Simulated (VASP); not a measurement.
# Cs2TlF3 (P-6m2) in VASP: notebook

The runs below take Cs2TlF3 through single point, relaxation of cell and atoms, with PBEsol, r2SCAN+rVV10.

All numbers are computed with VASP 6.6.1; they aren't measurements. Logs are shortened: lines on timing, memory, paths and dates and some standing lists are left out, and cuts for length are marked.

**1. The cell of the first run**

Symmetry: P-6m2, No. 187, hexagonal system. The conventional cell has a = 4.375 Å, b = 4.375 Å, c = 9.534 Å, α = 90.00°, β = 90.00°, γ = 120.00°. Within 3.9 Å of Cs (site symmetry 3m) lie 6 F at 2.97 Å and 1 Cs at 3.13 Å. Within 3.3 Å of Tl (site symmetry -6m2) lie 3 F at 2.53 Å. F (site symmetry -6m2) has 3 F at 2.53 Å and 6 Cs at 2.97 Å within 3.3 Å. F (site symmetry -6m2) has 3 Tl at 2.53 Å within 3.3 Å. Within 3.3 Å of F (site symmetry -6m2) lie 3 F at 2.53 Å and 6 Cs at 2.97 Å.

**2. Single point, PBEsol**

Contents of INCAR:

```
ALGO = Normal
EDIFF = 1E-6
ENCUT = 520
GGA = PS
ISIF = 2
ISMEAR = -1
LASPH = T
LCHARG = F
LREAL = F
LWAVE = F
NBANDS = 35
NELM = 100
PREC = Accurate
SIGMA = 0.03
```

Contents of KPOINTS:

```
k-points
0
Gamma
  6 6 4
```

Contents of POSCAR:

```
Cs2TlF3
1.0
    4.3753945980      0.0000000000      0.0000000000
   -2.1876972990      3.7892028735      0.0000000000
    0.0000000000      0.0000000000      9.5344491934
Cs Tl F
2 1 3
Direct
    0.6666666667      0.3333333333      0.3356639352
    0.6666666667      0.3333333333      0.6643360648
    0.0000000000      0.0000000000      0.0000000000
    0.0000000000      0.0000000000      0.5000000000
    0.3333333333      0.6666666667      0.0000000000
    0.3333333333      0.6666666667      0.5000000000
```

Potentials or basis: VASP PAW PBE potentials, release 64 (Cs_sv, Tl_d, F).

Run with:

```
cat potpaw_PBE.64/Cs_sv/POTCAR potpaw_PBE.64/Tl_d/POTCAR potpaw_PBE.64/F/POTCAR > POTCAR
mpirun -np 1 vasp_std > vasp.out
```

OUTCAR:

```text
EDIFF = 1E-6
   ENCUT = 520
   GGA = PS
   ISIF = 2
   ISMEAR = -1
   LASPH = T
   LREAL = F
   NELM = 100
   PREC = Accurate

 ion  position               nearest neighbor table
   1  0.667  0.333  0.336-   2 3.13
   2  0.667  0.333  0.664-   1 3.13
   3  0.000  0.000  0.000-   5 2.53   5 2.53   5 2.53
   4  0.000  0.000  0.500-
   5  0.333  0.667  0.000-   3 2.53   3 2.53   3 2.53
   6  0.333  0.667  0.500-

  LATTYP: Found a hexagonal cell.
 ALAT       =     4.3753945980
 C/A-ratio  =     2.1791061309

  Lattice vectors:

 A1 = (   4.3753945980,   0.0000000000,   0.0000000000)
 A2 = (  -2.1876972990,   3.7892028735,   0.0000000000)
 A3 = (   0.0000000000,   0.0000000000,   9.5344491934)

Analysis of symmetry for initial positions (statically):
=====================================================================
 Subroutine PRICEL returns:
 Original cell was already a primitive cell.

 Routine SETGRP: Setting up the symmetry group for a
 hexagonal supercell.

 Subroutine GETGRP returns: Found 12 space group operations
 (whereof 12 operations were pure point group operations)
 out of a pool of 24 trial point group operations.

The static configuration has the point symmetry D_3h.

Analysis of symmetry for dynamics (positions and initial velocities):
=====================================================================
 Subroutine PRICEL returns:
 Original cell was already a primitive cell.

 Routine SETGRP: Setting up the symmetry group for a
 hexagonal supercell.

 Subroutine GETGRP returns: Found 12 space group operations
 (whereof 12 operations were pure point group operations)
 out of a pool of 24 trial point group operations.

The dynamic configuration has the point symmetry D_3h.

 Subroutine INISYM returns: Found 12 space group operations
 (whereof 12 operations are pure point group operations),
 and found     1 'primitive' translations

----------------------------------------------------------------------------------------

                                     Primitive cell

  volume of cell :     158.0741

  direct lattice vectors                    reciprocal lattice vectors
     4.375394598  0.000000000  0.000000000     0.228550815  0.131953874  0.000000000
    -2.187697299  3.789202873  0.000000000     0.000000000  0.263907749  0.000000000
     0.000000000  0.000000000  9.534449193     0.000000000  0.000000000  0.104882829

  length of vectors
     4.375394598  4.375394598  9.534449193     0.263907749  0.263907749  0.104882829

  position of ions in fractional coordinates (direct lattice)
     0.666666667  0.333333333  0.335663935
     0.666666667  0.333333333  0.664336065
     0.000000000  0.000000000  0.000000000
     0.000000000  0.000000000  0.500000000
     0.333333333  0.666666667  0.000000000
     0.333333333  0.666666667  0.500000000

  ion indices of the primitive-cell ions
   primitive index   ion index
                 1           1
                 2           2
                 3           3
                 4           4
                 5           5
                 6           6

----------------------------------------------------------------------------------------

 KPOINTS: k-points

Automatic generation of k-mesh.
 Grid dimensions read from file:
 generate k-points for:    6    6    4

 Generating k-lattice:

  Cartesian coordinates                     Fractional coordinates (reciprocal lattice)
     0.038091802  0.021992312  0.000000000     0.166666667  0.000000000  0.000000000
     0.000000000  0.043984625  0.000000000     0.000000000  0.166666667  0.000000000
     0.000000000  0.000000000  0.026220707     0.000000000  0.000000000  0.250000000

  Length of vectors
     0.043984625  0.043984625  0.026220707

  Shift w.r.t. Gamma in fractional coordinates (k-lattice)
     0.000000000  0.000000000  0.000000000

 Subroutine IBZKPT returns following result:
 ===========================================

 Found     21 irreducible k-points:

 Following reciprocal coordinates:
            Coordinates               Weight
  0.000000  0.000000  0.000000      1.000000
  0.166667  0.000000  0.000000      6.000000
  0.333333 -0.000000  0.000000      6.000000
  0.500000 -0.000000  0.000000      3.000000
  0.166667  0.166667  0.000000      6.000000
  0.333333  0.166667  0.000000     12.000000
[... 13 lines left out ...]
  0.333333  0.166667  0.500000     12.000000
  0.333333  0.333333  0.500000      2.000000
   k-points           NKPTS =     21   k-points in BZ     NKDIM =     21   number of bands    NBANDS=     35
   number of dos      NEDOS =    301   number of ions     NIONS =      6
   total plane-waves  NPLWV =  93312
   dimension x,y,z NGX =    36 NGY =   36 NGZ =   72
   dimension x,y,z NGXF=    72 NGYF=   72 NGZF=  144
   ions per type =               2   1   3
   NGX,Y,Z   is equivalent  to a cutoff of  13.68, 13.68, 12.55 a.u.
   NGXF,Y,Z  is equivalent  to a cutoff of  27.36, 27.36, 25.11 a.u.
 SYSTEM =  unknown system
   PREC   = accura    normal or accurate (medium, high low for compatibility)
   ISTART =      0    job   : 0-new  1-cont  2-samecut
   ICHARG =      2    charge: 1-file 2-atom 10-const
   ISPIN  =      1    spin polarized calculation?
   LNONCOLLINEAR =      F non collinear calculations
   LSORBIT =      F    spin-orbit coupling
   LASPH  =      T    aspherical Exc in radial PAW
   ENCUT  =  520.0 eV  38.22 Ry    6.18 a.u.   8.14  8.14 17.73*2*pi/ulx,y,z
   NELM   =    100;   NELMIN=  2; NELMDL= -5     # of ELM steps
   EDIFF  = 0.1E-05   stopping-criterion for ELM
   LREAL  =      F    real-space projection
   EDIFFG = 0.1E-04   stopping-criterion for IOM
   NSW    =      0    number of steps for IOM
   IBRION =     -1    ionic relax: 0-MD 1-quasi-New 2-CG
   NFREE  =      0    steps in history (QN), initial steepest desc. (CG)
   ISIF   =      2    stress and relaxation
   ISYM   =      2    0-nonsym 1-usesym 2-fastsym
   POTIM  = 0.5000    time-step for ionic-motion
   TEBEG  =    0.0;   TEEND  =   0.0 temperature during run
   PSTRESS=    0.0 pullay stress
   NELECT =      52.0000    total number of electrons
   NUPDOWN=      -1.0000    fix difference up-down
   EMIN   =  10.00;   EMAX   =-10.00  energy-range for DOS
   EFERMI =   0.00;   METHOD = LEGACY
   ISMEAR =    -1;   SIGMA  =   0.03  broadening in eV -4-tet -1-fermi 0-gaus
   EFERMI_NEDOS =   21; number of points for ismear=-14 and -15
   IALGO  =     38    algorithm
   IMIX   =      4    mixing-type and parameters
     AMIX     =   0.40;   BMIX     =  1.00
     AMIX_MAG =   1.60;   BMIX_MAG =  1.00
  volume/ion in A,a.u.               =      26.35       177.79
  Fermi-wavevector in a.u.,A,eV,Ry     =   1.130114  2.135606 17.376795  1.277158
  Thomas-Fermi vector in A             =   2.266810
   LORBIT       =      0    0 simple, 1 ext, 2 COOP (PROOUT), +10 PAW based schemes
   GGA     = PS    functional components
   LHFCALC =     F    Hartree Fock is set to
   AEXX    =    0.0000 exact exchange contribution
   IVDW    =     0    specifies the selected vdW correction
   LEPSILON=     F    determine dielectric tensor
   LRPA    =     F    only Hartree local field effects (RPA)
 non-spin polarized calculation
  energy-cutoff  :      520.00
  volume of cell :      158.07
 maximum number of plane-waves:      4266
 NGX is ok and might be reduce to    36

 number of electron      51.9999975 magnetization

 Free energy of the ion-electron system (eV)
  ---------------------------------------------------
  ext. energy  EPLUGINS =         0.00000000
  ---------------------------------------------------
  free energy    TOTEN  =       -21.88213497 eV

  energy without entropy =      -21.88213384  energy(sigma->0) =      -21.88213440

 E-fermi :   2.1066     XC(G=0):  -8.5900

 val. band max:        1.7700394801   @ k =   0.3333   0.3333   0.2500
 cond. band min:       2.3784294545   @ k =   0.0000   0.0000   0.5000
 fundamental gap:      0.6083899744
 Fermi energy:         2.1066082911

 k-point     1 :       0.0000    0.0000    0.0000
  band No.  band energies     occupation
      1     -21.7141      2.00000
      2     -19.4909      2.00000
      3     -18.8059      2.00000
      4     -17.9043      2.00000
      5     -17.4331      2.00000
      6     -10.5025      2.00000
[... 27 lines left out ...]
     34       8.1202      0.00000
     35       8.7284      0.00000

 k-point     2 :       0.1667    0.0000    0.0000
  band No.  band energies     occupation
      1     -21.7075      2.00000
      2     -19.4195      2.00000
      3     -18.7877      2.00000
      4     -17.9304      2.00000
      5     -17.4847      2.00000
      6     -10.5443      2.00000
[... 27 lines left out ...]
     34       8.2500      0.00000
     35       8.5283      0.00000

 k-point     3 :       0.3333   -0.0000    0.0000
  band No.  band energies     occupation
      1     -21.6942      2.00000
      2     -19.2574      2.00000
      3     -18.7508      2.00000
      4     -17.9847      2.00000
      5     -17.6071      2.00000
      6     -10.5570      2.00000
[... 27 lines left out ...]
     34       8.7134      0.00000
     35       8.9979      0.00000
[... 609 lines left out ...]
 k-point    20 :       0.3333    0.1667    0.5000
  band No.  band energies     occupation
      1     -21.6877      2.00000
      2     -19.1671      2.00000
      3     -18.7322      2.00000
      4     -17.9788      2.00000
      5     -17.7124      2.00000
      6     -10.5595      2.00000
[... 27 lines left out ...]
     34       8.1923      0.00000
     35       9.2405      0.00000

 k-point    21 :       0.3333    0.3333    0.5000
  band No.  band energies     occupation
      1     -21.6844      2.00000
      2     -19.1221      2.00000
      3     -18.7229      2.00000
      4     -17.8727      2.00000
      5     -17.8688      2.00000
      6     -10.5612      2.00000
[... 27 lines left out ...]
     34       8.7654      0.00000
     35       8.9354      0.00000

------------------------ aborting loop because EDIFF is reached ----------------------------------------

  FORCE on cell =-STRESS in cart. coord.  units (eV):
  Direction    XX          YY          ZZ          XY          YZ          ZX
  --------------------------------------------------------------------------------------
  -------------------------------------------------------------------------------------
  Total       -0.0083868     -0.0083868      0.0632273      0.0000000      0.0000000      0.0000000
  in kB       -0.0850053     -0.0850053      0.6408469      0.0000000      0.0000000      0.0000000
  external PRESSURE =       0.1569454 kB  Pullay stress =       0.0000000 kB

 VOLUME and BASIS-vectors are now :
 -----------------------------------------------------------------------------
  energy-cutoff  :      520.00
  volume of cell :      158.07
      direct lattice vectors                 reciprocal lattice vectors
     4.375394598  0.000000000  0.000000000     0.228550815  0.131953874  0.000000000
    -2.187697299  3.789202873  0.000000000     0.000000000  0.263907749  0.000000000
     0.000000000  0.000000000  9.534449193     0.000000000  0.000000000  0.104882829

 POSITION                                       TOTAL-FORCE (eV/Angst)
 -----------------------------------------------------------------------------------
      2.18770      1.26307      3.20037         0.000000     -0.000000     -0.057575
      2.18770      1.26307      6.33408         0.000000     -0.000000      0.057575
      0.00000      0.00000      0.00000        -0.000000      0.000000      0.000000
      0.00000      0.00000      4.76722        -0.000000      0.000000      0.000000
     -0.00000      2.52614      0.00000        -0.000000      0.000000      0.000000
     -0.00000      2.52614      4.76722         0.000000      0.000000      0.000000
 -----------------------------------------------------------------------------------
    total drift:                                0.000000     -0.000000     -0.000000

  FREE ENERGIE OF THE ION-ELECTRON SYSTEM (eV)
  ---------------------------------------------------
  free  energy   TOTEN  =       -21.8821349651 eV

  energy  without entropy=      -21.8821338424  energy(sigma->0) =      -21.88213440
```

Wall time 3.1 min (1 thread of Intel Xeon Platinum 8259CL at 2.50GHz (Skylake/Cascade Lake), shared host); peak memory 0.35 GiB.

Results:

```
Free energy            : -21.8821 eV
Pressure               : 0.0 GPa
Largest force          : 0.058 eV/Å
Band gap on the k mesh : 0.61 eV (least direct gap 1.04 eV)
```

Forces on the atoms (eV/Å):
```
Cs   0.000  0.000 -0.058
Cs   0.000  0.000  0.058
Tl   0.000  0.000  0.000
F    0.000  0.000  0.000
F    0.000  0.000  0.000
F    0.000  0.000  0.000
```

Caveat: the PAW data sets were made with another functional, which shifts forces and pressure a little; spin-orbit coupling is left out, which moves the levels of the heavy elements.

(Part 1 of 2 ends here.)
